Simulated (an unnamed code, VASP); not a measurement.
## One calculation of Sn2TeSe, two programs

INCAR

```
PREC = Accurate
ENCUT = 520
EDIFF = 1E-7
ISMEAR = -1
SIGMA = 0.02
LREAL = False
LASPH = True
NELM = 60
ALGO = Normal
ISIF = 2
LWAVE = False
LCHARG = False
GGA = PE
NBANDS = 28
```

File KPOINTS:

```
regular mesh
0
Gamma
  8 8 8
```

Contents of POSCAR:

```
Sn2TeSe
1.0
    2.1911871280      1.2650824781      7.1242022559
   -2.1911871280      1.2650824781      7.1242022559
    0.0000000000     -2.5301649564      7.1242022559
Se Te Sn
1 1 2
Direct
    1.0000000000      0.0000000000      0.0000000000
    0.5000000000      0.5000000000      0.5000000000
    0.2555289085      0.2555289085      0.2555289085
    0.7444710915      0.7444710915      0.7444710915
```

Input for the unnamed code:

```yaml
crystal:
  lattice:
    - [2.191187128, 1.2650824781, 7.1242022559]
    - [-2.191187128, 1.2650824781, 7.1242022559]
    - [0.0, -2.5301649564, 7.1242022559]
  atoms:
    - { symbol: Se, position: [1.0, 0.0, 0.0] }
    - { symbol: Te, position: [0.5, 0.5, 0.5] }
    - { symbol: Sn, position: [0.2555289085, 0.2555289085, 0.2555289085] }
    - { symbol: Sn, position: [0.7444710915, 0.7444710915, 0.7444710915] }
kpoints:
  mp_grid: { grid: [8, 8, 8] }
  band_path:
    path:
      - [0.0, 0.0, 0.0]
      - [0.5, 0.5, 0.5]
      - [0.8123113377, 0.1876886623, 0.5]
      - [0.5, -0.1876886623, 0.1876886623]
      - [0.5, 0.0, 0.0]
      - [0.3438443311, -0.3438443311, 0.0]
      - [0.6561556689, 0.0, 0.3438443311]
      - [0.5, 0.0, 0.5]
      - [0.5156155669, 0.0, 0.4843844331]
    npoints: 1
hamiltonian:
  xc: pbe
scf:
  occupations: { method: fermi_dirac, width: 0.02 }
  n_extra_bands: 5
output:
  forces: true
  stress: true
  eigenvalues: true
```

Alike in both runs: task single point; functional PBE; k mesh 8 × 8 × 8; occupations fermi-dirac, width 0.02 eV; no spin polarisation.

|  | VASP | unnamed code |
| --- | --- | --- |
| version | VASP 6.6.1 | unnamed code |
| potentials or method | VASP PAW PBE potentials, release 64 (Se, Te, Sn_d) | plane waves, PAW |
| plane-wave cutoff (eV) | 520 | 420 |
| valence electrons in the cell | 40 | 60 |

|  | VASP | unnamed code | unnamed code less VASP |
| --- | --- | --- | --- |
| pressure (GPa) | 0.9 | 1.0 | +0.02 |
| rms of the force components (eV/Å) | 0.004 | 0.004 | +0.0001 |

Atom by atom the forces differ by 0.000 eV/Å (rms over components). VASP's potentials hold 40 valence electrons a cell and the unnamed code's 60, so a difference there can come from the potentials and not from the codes.

Spin-orbit coupling is off throughout.

Run times:

|  | unnamed code | VASP |
| --- | --- | --- |
| wall time | 6.1 s | not given |
| run on | 2 threads | 1 core |
| processor | Intel Xeon Platinum 8488C (Sapphire Rapids) | AMD EPYC 9R45 (Zen 5) |
| launch command | `dft run input.yaml --threads 2 --pin off --max-ram 2764MiB --backend cpu --events-out ev --progress --plain --runs-dir out` | `mpirun -np 1 vasp_std > vasp.out` |

Each run was timed once on a host shared with other jobs, which can slow it. A run may also have computed things that aren't shown. The unnamed code was a development build. These times show the scale of the cost.
